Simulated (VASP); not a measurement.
A run of VASP 6.6.1 is set up as follows.

Contents of INCAR:

```
SYSTEM = FeO
PREC     = Accurate       ! precision mode
ENCUT    = 520            ! plane-wave cutoff, eV
EDIFF    = 1E-7           ! SCF threshold, eV
ISMEAR   = 0              ! smearing method
SIGMA    = 0.1            ! smearing width, eV
LREAL    = .False.        ! projectors in reciprocal space
LASPH    = .True.         ! aspherical terms in the spheres
NELM     = 150            ! most SCF steps
ALGO     = Normal         ! electronic algorithm
ISIF     = 2              ! what is computed and relaxed
LWAVE    = .False.        ! write WAVECAR
LCHARG   = .False.        ! write CHGCAR
ISPIN    = 2              ! spin polarisation
MAGMOM   = 3.76 0.37      ! initial moments
LORBIT   = 11             ! projections on sites
LMAXMIX  = 4              ! l up to which the mixer works
GGA      = PS             ! functional
NBANDS   = 18             ! bands
```

Contents of KPOINTS:

```
regular mesh
0
Gamma
  18 18 18
  0 0 0
```

The input POSCAR:

```
FeO
1.0
    1.4856754300      0.8577551094      2.4272505404
   -1.4856754300      0.8577551094      2.4272505404
    0.0000000000     -1.7155102189      2.4272505404
Fe O
1 1
Direct
    0.0000000000      0.0000000000      0.0000000000
    0.5000000000      0.5000000000      0.5000000000
```

Potentials or basis: VASP PAW PBE potentials, release 64 (Fe, O).

Run with:

```sh
$ cat potpaw_PBE.64/Fe/POTCAR potpaw_PBE.64/O/POTCAR > POTCAR
$ mpirun -np 1 vasp_std > vasp.out
```

(1) Estimate the pressure.

(2) Estimate the band gap on the k mesh.

(3) Predict the net moment.

(4) Predict the site moments.

Results:

(1) 7.4 GPa.

(2) zero (filled and empty bands overlap).

(3) 4.00 μB per cell.

(4) Fe +3.60; O +0.32 μB.

Caveat: the cell stands under pressure; the PAW data sets were made with another functional, which shifts forces and pressure a little; a cell with one magnetic atom can't hold antiferromagnetic order, which such compounds often take; semilocal functionals often make such compounds metallic where correlation or magnetic order opens a gap, which also shifts bond lengths.

The PBEsol single point behind this (2 atoms in its input) took 5.6 min on one MPI rank of Intel Xeon Platinum 8259CL (Skylake/Cascade Lake). The host was shared with other jobs, which can slow a run.
